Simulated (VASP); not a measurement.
# Pd (Fm-3m) in VASP: notebook

Pd is run at these levels: PBEsol; tasks: single point, relaxation of volume and atoms at fixed shape.

Program: VASP 6.6.1. These are calculated values, not measurements. Logs are shortened: lines on timing, memory, paths and dates and some standing lists are left out, and cuts for length are marked.

## (1) The cell of the first run

It takes space group Fm-3m (No. 225, cubic). Conventional cell: a = 3.874 Å, b = 3.874 Å, c = 3.874 Å, α = 90.00°, β = 90.00°, γ = 90.00°. Within 3.6 Å of Pd (site symmetry m-3m) lie 12 Pd at 2.74 Å.

## (2) Single point, PBEsol

INCAR

```
SYSTEM = Pd
ALGO     = Normal         ! electronic algorithm
EDIFF    = 1E-6           ! SCF threshold, eV
ENCUT    = 520            ! plane-wave cutoff, eV
GGA      = PS             ! functional
ISIF     = 2              ! what is computed and relaxed
ISMEAR   = 1              ! smearing method
LASPH    = .TRUE.         ! aspherical terms in the spheres
LCHARG   = .FALSE.        ! write CHGCAR
LREAL    = .FALSE.        ! projectors in reciprocal space
LWAVE    = .FALSE.        ! write WAVECAR
NBANDS   = 11             ! bands
NELM     = 60             ! most SCF steps
PREC     = Accurate       ! precision mode
SIGMA    = 0.1            ! smearing width, eV
```

KPOINTS

```
k-points
0
G
  18 18 18
  0 0 0
```

POSCAR

```
Pd
1.0
    0.0000000000      1.9371379418      1.9371379418
    1.9371379418      0.0000000000      1.9371379418
    1.9371379418      1.9371379418      0.0000000000
Pd
1
Direct
    0.0000000000      0.0000000000      0.0000000000
```

Potentials or basis: VASP PAW PBE potentials, release 64 (Pd).

Started as:

```
> cat potpaw_PBE.64/Pd/POTCAR > POTCAR
> mpirun -np 1 vasp_std > vasp.out
```

OUTCAR:

```text
SYSTEM = Pd
   EDIFF = 1E-6
   ENCUT = 520
   GGA = PS
   ISIF = 2
   ISMEAR = 1
   LASPH = .TRUE.
   LREAL = .FALSE.
   NELM = 60
   PREC = Accurate

 ion  position               nearest neighbor table
   1  0.000  0.000  0.000-

  LATTYP: Found a face centered cubic cell.
 ALAT       =     3.8742758836

  Lattice vectors:

 A1 = (   0.0000000000,   1.9371379418,   1.9371379418)
 A2 = (   1.9371379418,   0.0000000000,   1.9371379418)
 A3 = (   1.9371379418,   1.9371379418,   0.0000000000)

Analysis of symmetry for initial positions (statically):
=====================================================================
 Subroutine PRICEL returns:
 Original cell was already a primitive cell.

 Routine SETGRP: Setting up the symmetry group for a
 face centered cubic supercell.

 Subroutine GETGRP returns: Found 48 space group operations
 (whereof 48 operations were pure point group operations)
 out of a pool of 48 trial point group operations.

The static configuration has the point symmetry O_h .

Analysis of symmetry for dynamics (positions and initial velocities):
=====================================================================
 Subroutine PRICEL returns:
 Original cell was already a primitive cell.

 Routine SETGRP: Setting up the symmetry group for a
 face centered cubic supercell.

 Subroutine GETGRP returns: Found 48 space group operations
 (whereof 48 operations were pure point group operations)
 out of a pool of 48 trial point group operations.

The dynamic configuration has the point symmetry O_h .

 Subroutine INISYM returns: Found 48 space group operations
 (whereof 48 operations are pure point group operations),
 and found     1 'primitive' translations

----------------------------------------------------------------------------------------

                                     Primitive cell

  volume of cell :      14.5382

  direct lattice vectors                    reciprocal lattice vectors
     0.000000000  1.937137942  1.937137942    -0.258112749  0.258112749  0.258112749
     1.937137942  0.000000000  1.937137942     0.258112749 -0.258112749  0.258112749
     1.937137942  1.937137942  0.000000000     0.258112749  0.258112749 -0.258112749

  length of vectors
     2.739526749  2.739526749  2.739526749     0.447064396  0.447064396  0.447064396

  position of ions in fractional coordinates (direct lattice)
     0.000000000  0.000000000  0.000000000

  ion indices of the primitive-cell ions
   primitive index   ion index
                 1           1

----------------------------------------------------------------------------------------

 KPOINTS: k-points

Automatic generation of k-mesh.
 Grid dimensions read from file:
 generate k-points for:   18   18   18

 Generating k-lattice:

  Cartesian coordinates                     Fractional coordinates (reciprocal lattice)
    -0.014339597  0.014339597  0.014339597     0.055555556  0.000000000  0.000000000
     0.014339597 -0.014339597  0.014339597     0.000000000  0.055555556  0.000000000
     0.014339597  0.014339597 -0.014339597     0.000000000  0.000000000  0.055555556

  Length of vectors
     0.024836911  0.024836911  0.024836911

  Shift w.r.t. Gamma in fractional coordinates (k-lattice)
     0.000000000  0.000000000  0.000000000

 Subroutine IBZKPT returns following result:
 ===========================================

 Found    195 irreducible k-points:

 Following reciprocal coordinates:
            Coordinates               Weight
  0.000000  0.000000  0.000000      1.000000
  0.055556  0.000000  0.000000      8.000000
  0.111111  0.000000  0.000000      8.000000
  0.166667  0.000000  0.000000      8.000000
  0.222222  0.000000  0.000000      8.000000
  0.277778  0.000000  0.000000      8.000000
[... 16 lines left out ...]
 -0.277778  0.055556  0.000000     24.000000
 -0.222222  0.055556  0.000000     24.000000
 [... further k-points ...]
   k-points           NKPTS =    195   k-points in BZ     NKDIM =    195   number of bands    NBANDS=     11
   number of dos      NEDOS =    301   number of ions     NIONS =      1
   total plane-waves  NPLWV =   8000
   dimension x,y,z NGX =    20 NGY =   20 NGZ =   20
   dimension x,y,z NGXF=    40 NGYF=   40 NGZF=   40
   ions per type =               1
   NGX,Y,Z   is equivalent  to a cutoff of  12.14, 12.14, 12.14 a.u.
   NGXF,Y,Z  is equivalent  to a cutoff of  24.27, 24.27, 24.27 a.u.
 SYSTEM =  Pd
   PREC   = accura    normal or accurate (medium, high low for compatibility)
   ISTART =      0    job   : 0-new  1-cont  2-samecut
   ICHARG =      2    charge: 1-file 2-atom 10-const
   ISPIN  =      1    spin polarized calculation?
   LNONCOLLINEAR =      F non collinear calculations
   LSORBIT =      F    spin-orbit coupling
   LASPH  =      T    aspherical Exc in radial PAW
   ENCUT  =  520.0 eV  38.22 Ry    6.18 a.u.   5.09  5.09  5.09*2*pi/ulx,y,z
   NELM   =     60;   NELMIN=  2; NELMDL= -5     # of ELM steps
   EDIFF  = 0.1E-05   stopping-criterion for ELM
   LREAL  =      F    real-space projection
   EDIFFG = 0.1E-04   stopping-criterion for IOM
   NSW    =      0    number of steps for IOM
   IBRION =     -1    ionic relax: 0-MD 1-quasi-New 2-CG
   NFREE  =      0    steps in history (QN), initial steepest desc. (CG)
   ISIF   =      2    stress and relaxation
   ISYM   =      2    0-nonsym 1-usesym 2-fastsym
   POTIM  = 0.5000    time-step for ionic-motion
   TEBEG  =    0.0;   TEEND  =   0.0 temperature during run
   PSTRESS=    0.0 pullay stress
   NELECT =      10.0000    total number of electrons
   NUPDOWN=      -1.0000    fix difference up-down
   EMIN   =  10.00;   EMAX   =-10.00  energy-range for DOS
   EFERMI =   0.00;   METHOD = LEGACY
   ISMEAR =     1;   SIGMA  =   0.10  broadening in eV -4-tet -1-fermi 0-gaus
   EFERMI_NEDOS =   21; number of points for ismear=-14 and -15
   IALGO  =     38    algorithm
   IMIX   =      4    mixing-type and parameters
     AMIX     =   0.40;   BMIX     =  1.00
     AMIX_MAG =   1.60;   BMIX_MAG =  1.00
  volume/ion in A,a.u.               =      14.54        98.11
  Fermi-wavevector in a.u.,A,eV,Ry     =   1.445121  2.730883 28.414072  2.088375
  Thomas-Fermi vector in A             =   2.563339
   LORBIT       =      0    0 simple, 1 ext, 2 COOP (PROOUT), +10 PAW based schemes
   GGA     = PS    functional components
   LHFCALC =     F    Hartree Fock is set to
   AEXX    =    0.0000 exact exchange contribution
   IVDW    =     0    specifies the selected vdW correction
   LEPSILON=     F    determine dielectric tensor
   LRPA    =     F    only Hartree local field effects (RPA)
 non-spin polarized calculation
 Methfessel and Paxton  Order N= 1 SIGMA  =   0.10
  energy-cutoff  :      520.00
  volume of cell :       14.54
 maximum number of plane-waves:       403
   NGX = 11   NGY = 11   NGZ = 11

 number of electron      10.0000002 magnetization

 Free energy of the ion-electron system (eV)
  ---------------------------------------------------
  ext. energy  EPLUGINS =         0.00000000
  ---------------------------------------------------
  free energy    TOTEN  =        -5.96375762 eV

  energy without entropy =       -5.96269185  energy(sigma->0) =       -5.96340236

 E-fermi :   9.8636     XC(G=0): -13.4704

 val. band max:        9.8548666673   @ k =   0.5000   0.0556   0.0000
 cond. band min:       9.8667668328   @ k =   0.5000   0.4444   0.0000
 fundamental gap:      0.0119001655
 Fermi energy:         9.8636113686

 k-point     1 :       0.0000    0.0000    0.0000
  band No.  band energies     occupation
      1       2.5135      2.00000
      2       6.9446      2.00000
      3       6.9446      2.00000
      4       6.9446      2.00000
      5       8.6176      2.00000
      6       8.6176      2.00000
      7      26.9989      0.00000
      8      31.8534      0.00000
      9      31.8534      0.00000
     10      31.8534      0.00000
     11      35.9113      0.00000

 k-point     2 :       0.0556    0.0000    0.0000
  band No.  band energies     occupation
      1       2.6275      2.00000
      2       6.9027      2.00000
      3       6.9849      2.00000
      4       6.9849      2.00000
      5       8.5977      2.00000
      6       8.5977      2.00000
      7      27.1252      0.00000
      8      31.0914      0.00000
      9      31.9878      0.00000
     10      31.9878      0.00000
     11      35.9566      0.00000

 k-point     3 :       0.1111    0.0000    0.0000
  band No.  band energies     occupation
      1       2.9569      2.00000
      2       6.7980      2.00000
      3       7.0903      2.00000
      4       7.0903      2.00000
      5       8.5559      2.00000
      6       8.5559      2.00000
      7      27.4143      0.00000
      8      29.5474      0.00000
      9      32.3701      0.00000
     10      32.3701      0.00000
     11      35.9862      0.00000

 k-point     4 :       0.1667    0.0000    0.0000
  band No.  band energies     occupation
      1       3.4542      2.00000
      2       6.6983      2.00000
      3       7.2088      2.00000
      4       7.2088      2.00000
      5       8.5485      2.00000
      6       8.5486      2.00000
      7      27.1580      0.00000
      8      28.3386      0.00000
      9      32.9289      0.00000
     10      32.9289      0.00000
     11      36.0627      0.00000

 k-point     5 :       0.2222    0.0000    0.0000
  band No.  band energies     occupation
      1       4.0012      2.00000
      2       6.7440      2.00000
      3       7.2610      2.00000
      4       7.2610      2.00000
      5       8.6566      2.00000
      6       8.6566      2.00000
      7      25.4404      0.00000
      8      28.2116      0.00000
      9      33.4856      0.00000
     10      33.4856      0.00000
     11      35.6354      0.00000
[... 211 lines left out ...]
 k-point    21 :      -0.3889    0.0556    0.0000
  band No.  band energies     occupation
      1       4.5455      2.00000
      2       6.9286      2.00000
      3       7.0251      2.00000
      4       8.8455      2.00000
      5       9.4946      2.00000
      6      10.5231     -0.00000
      7      18.9072      0.00000
      8      26.7327      0.00000
      9      30.5725      0.00000
     10      31.9447      0.00000
     11      35.9650      0.00000

 k-point    22 :      -0.3333    0.0556    0.0000
  band No.  band energies     occupation
      1       4.5942      2.00000
      2       7.0355      2.00000
      3       7.1213      2.00000
      4       8.0654      2.00000
      5       9.1492      2.00000
      6       9.8813      0.70539
      7      20.7677      0.00000
      8      27.1641      0.00000
      9      31.0649      0.00000
     10      33.1503      0.00000
     11      35.9004      0.00000

 k-point    23 :      -0.2778    0.0556    0.0000
  band No.  band energies     occupation
      1       4.5466      2.00000
      2       7.0888      2.00000
      3       7.2360      2.00000
      4       7.3023      2.00000
      5       8.7831      2.00000
      6       9.4016      2.00000
      7      22.8065      0.00000
      8      27.6846      0.00000
      9      31.7142      0.00000
     10      34.6426      0.00000
     11      35.0605      0.00000

 k-point    24 :      -0.2222    0.0556    0.0000
  band No.  band energies     occupation
      1       4.2531      2.00000
      2       6.7023      2.00000
      3       7.2791      2.00000
      4       7.3159      2.00000
      5       8.4882      2.00000
      6       9.0286      2.00000
      7      24.8492      0.00000
      8      28.1003      0.00000
      9      32.1693      0.00000
     10      34.5074      0.00000
     11      34.9396      0.00000

 [... further k-points ...]

------------------------ aborting loop because EDIFF is reached ----------------------------------------

  FORCE on cell =-STRESS in cart. coord.  units (eV):
  Direction    XX          YY          ZZ          XY          YZ          ZX
  --------------------------------------------------------------------------------------
  -------------------------------------------------------------------------------------
  Total       -0.0285892     -0.0285892     -0.0285892      0.0000000      0.0000000     -0.0000000
  in kB       -3.1506602     -3.1506602     -3.1506602      0.0000000      0.0000000     -0.0000000
  external PRESSURE =      -3.1506602 kB  Pullay stress =       0.0000000 kB

 VOLUME and BASIS-vectors are now :
 -----------------------------------------------------------------------------
  energy-cutoff  :      520.00
  volume of cell :       14.54
      direct lattice vectors                 reciprocal lattice vectors
     0.000000000  1.937137942  1.937137942    -0.258112749  0.258112749  0.258112749
     1.937137942  0.000000000  1.937137942     0.258112749 -0.258112749  0.258112749
     1.937137942  1.937137942  0.000000000     0.258112749  0.258112749 -0.258112749

 POSITION                                       TOTAL-FORCE (eV/Angst)
 -----------------------------------------------------------------------------------
      0.00000      0.00000      0.00000        -0.000000     -0.000000      0.000000
 -----------------------------------------------------------------------------------
    total drift:                                0.000000      0.000000      0.000000

  FREE ENERGIE OF THE ION-ELECTRON SYSTEM (eV)
  ---------------------------------------------------
  free  energy   TOTEN  =        -5.9637576186 eV

  energy  without entropy=       -5.9626918487  energy(sigma->0) =       -5.96340236
```

It took 21 s on 1 thread of Intel Xeon 6975P-C (Granite Rapids), shared host; peak memory 0.14 GiB.

What came out:

* Free energy: -5.9638 eV
* Pressure: -0.3 GPa
* Band gap on the k mesh: zero (bands 5 and 6 overlap by 1.62 eV)

Caveat: the PAW data sets were made with another functional, which shifts forces and pressure a little.

## (3) Relaxation of volume and atoms at fixed shape, PBEsol

This run uses another cell than the first one, of 14.75 Å³/atom.

INCAR

```
SYSTEM = Pd
PREC     = Accurate       ! precision mode
ENCUT    = 600            ! plane-wave cutoff, eV
EDIFF    = 1E-6           ! SCF threshold, eV
ISMEAR   = 1              ! smearing method
SIGMA    = 0.1            ! smearing width, eV
LREAL    = .False.        ! projectors in reciprocal space
LASPH    = .True.         ! aspherical terms in the spheres
NELM     = 80             ! most SCF steps
ALGO     = Normal         ! electronic algorithm
ISIF     = 8              ! what is computed and relaxed
LWAVE    = .False.        ! write WAVECAR
LCHARG   = .False.        ! write CHGCAR
GGA      = PS             ! functional
IBRION   = 2              ! ionic algorithm
NSW      = 50             ! ionic steps
EDIFFG   = -0.01          ! ionic threshold
```

KPOINTS

```
regular mesh
0
Gamma
  18 18 18
  0 0 0
```

POSCAR

```
Pd
1.0
    0.0000000000      1.9465000000      1.9465000000
    1.9465000000      0.0000000000      1.9465000000
    1.9465000000      1.9465000000      0.0000000000
Pd
1
Direct
    0.0000000000      0.0000000000      0.0000000000
```

Potentials or basis: VASP PAW PBE potentials, release 64 (Pd).

Started as:

```
> cat potpaw_PBE.64/Pd/POTCAR > POTCAR
> mpirun -np 1 vasp_std > vasp.out
```

Wall time 49 s (1 thread of Intel Xeon 6975P-C (Granite Rapids), shared host); peak memory 0.18 GiB.

It converged, with:

```
Free energy                           : -5.9643 eV
Relaxed volume                        : 14.51 Å³/atom
Relaxed cell                          : a = 2.738 Å, b = 2.738 Å, c = 2.738 Å, α = 60.00°, β = 60.00°, γ = 60.00°
Space group after relaxing (to 0.1 Å) : Fm-3m (No. 225)
Energy gained by relaxing             : 2.4 meV/atom
Ionic steps                           : 3
Pressure after relaxing               : 0.0 GPa
Band gap on the k mesh                : zero (bands 5 and 6 overlap by 1.63 eV)
```

The path:
| step | energy change (eV) | largest force (eV/Å) | pressure (GPa) | volume (Å³) |
| --- | --- | --- | --- | --- |
| 1 | 0.0000 | 0.0000 | -3.18 | 14.75 |
| 2 | 0.0044 | 0.0000 | 5.90 | 14.13 |
| 3 | -0.0024 | 0.0000 | -0.02 | 14.51 |

Final structure:
```
Pd
1.0
     0.00000    1.93609    1.93609
     1.93609    0.00000    1.93609
     1.93609    1.93609    0.00000
Pd
1
Cartesian
  0.0000 0.0000 0.0000
```

Levels at points of the mesh, in eV from the Fermi level:
```
           k point  band 1  band 2  band 3  band 4  band 5  band 6  band 7  band 8  band 9
(0.00, 0.00, 0.00)   -7.36   -2.93   -2.93   -2.93   -1.25   -1.25   17.14   22.00   22.00
(0.50, 0.00, 0.00)   -5.47   -2.97   -2.97   -0.01   -0.01    0.89    7.40   16.50   21.17
(0.50, 0.50, 0.00)   -5.56   -5.26   -0.03    0.31    0.31    3.25   10.89   13.20   13.20
```

Caveat: the PAW data sets were made with another functional, which shifts forces and pressure a little.
